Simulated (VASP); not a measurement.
Wanted: the native input for a VASP 6.6.1 run.

- Task: single point
- Functional: PBEsol
- Dispersion: D4
- Potentials or basis: VASP PAW PBE potentials, release 64 (S, W_sv)
- Cutoff: 400 eV
- k mesh: 12 × 12 × 1
- Occupations: gaussian, width 0.04 eV
- Spin: no spin polarisation
- Dipole correction: yes
- Further INCAR settings: ALGO = Normal; EDIFF = 1e-06; NBANDS = 20; NELMDL = -8

The structure of WS2 lies in POSCAR:

```
WS2
1.0
    3.1307379637      0.0000000000      0.0000000000
   -1.5653689818      2.7112986091      0.0000000000
    0.0000000000      0.0000000000     25.1312758846
S W
2 1
Direct
    0.3333333333      0.6666666667      0.5867093033
    0.3333333333      0.6666666667      0.7130154249
    1.0000000000      0.0000000000      0.6507047955
```

The input as run:

INCAR

```
SYSTEM = WS2
PREC = Accurate ; ENCUT = 400
EDIFF = 1E-6 ; ISMEAR = 0
SIGMA = 0.04 ; LREAL = .FALSE.
LASPH = .TRUE. ; NELM = 120
ALGO = Normal ; ISIF = 2
LWAVE = .FALSE. ; LCHARG = .FALSE.
LDIPOL = .TRUE. ; IDIPOL = 3
DIPOL = 0.5 0.5 0.650 ; GGA = PS
IVDW = 13 ; NBANDS = 20
GGA_COMPAT = .FALSE. ; NELMDL = -8
```

KPOINTS

```
Automatic mesh
0
G
  12 12 1
  0 0 0
```

Potentials or basis: VASP PAW PBE potentials, release 64 (S, W_sv).

The run is started by

```console
$ cat potpaw_PBE.64/S/POTCAR potpaw_PBE.64/W_sv/POTCAR > POTCAR
$ mpirun -np 1 vasp_std > vasp.out
```

Results of the run:

| Item | Value |
| --- | --- |
| Largest force | 0.695 eV/Å |
| Band gap on the k mesh | 1.93 eV (least direct gap 2.05 eV) |
| Dispersion energy per atom | -0.175 eV |

Caveat: the PAW data sets were made with another functional, which shifts forces and pressure a little; spin-orbit coupling is left out, which moves the levels of the heavy elements.

It took 2.3 min on 1 thread of Intel Xeon 8259CL, on a shared host, peak memory 0.25 GiB.
